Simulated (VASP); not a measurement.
## K: single point with PBEsol

The system is K.

```xyz
1
Lattice="0.0000 3.2915 3.2915 3.2915 0.0000 3.2915 3.2915 3.2915 0.0000" Properties=species:S:1:pos:R:3 pbc="T T T"
K     0.0000    0.0000    0.0000
```

This isn't the form of K at room conditions, which is bcc.

```yaml
Program: VASP 6.6.1
Task: single point
Functional: PBEsol
Potentials_or_basis: VASP PAW PBE potentials, release 64 (K_sv)
Cutoff: 500 eV
k_mesh: 8 × 8 × 8
Occupations: fermi-dirac, width 0.1 eV
Spin: no spin polarisation
Dipole_correction: no
Further_INCAR_settings: ALGO = Normal; EDIFF = 1e-06; NBANDS = 10
```

| Item | Value |
| --- | --- |
| Pressure | 0.0 GPa |
| Band gap on the k mesh | zero (an odd number of electrons rules out a gap without spin polarisation) |

Levels at points of the mesh, in eV from the Fermi level:
| k point | band 3 | band 4 | band 5 | band 6 | band 7 | band 8 |
| --- | --- | --- | --- | --- | --- | --- |
| (0.00, 0.00, 0.00) | -15.45 | -15.45 | -2.18 | 4.27 | 4.27 | 4.27 |
| (0.50, 0.00, 0.00) | -15.46 | -15.46 | 0.35 | 0.59 | 4.05 | 4.05 |
| (0.50, 0.50, 0.00) | -15.48 | -15.48 | 0.93 | 1.44 | 2.35 | 5.05 |

It took 19 s on 1 thread of Intel Xeon 8481C, on a shared host, peak memory 0.2 GiB.

Caveat: the PAW data sets were made with another functional, which shifts forces and pressure a little.
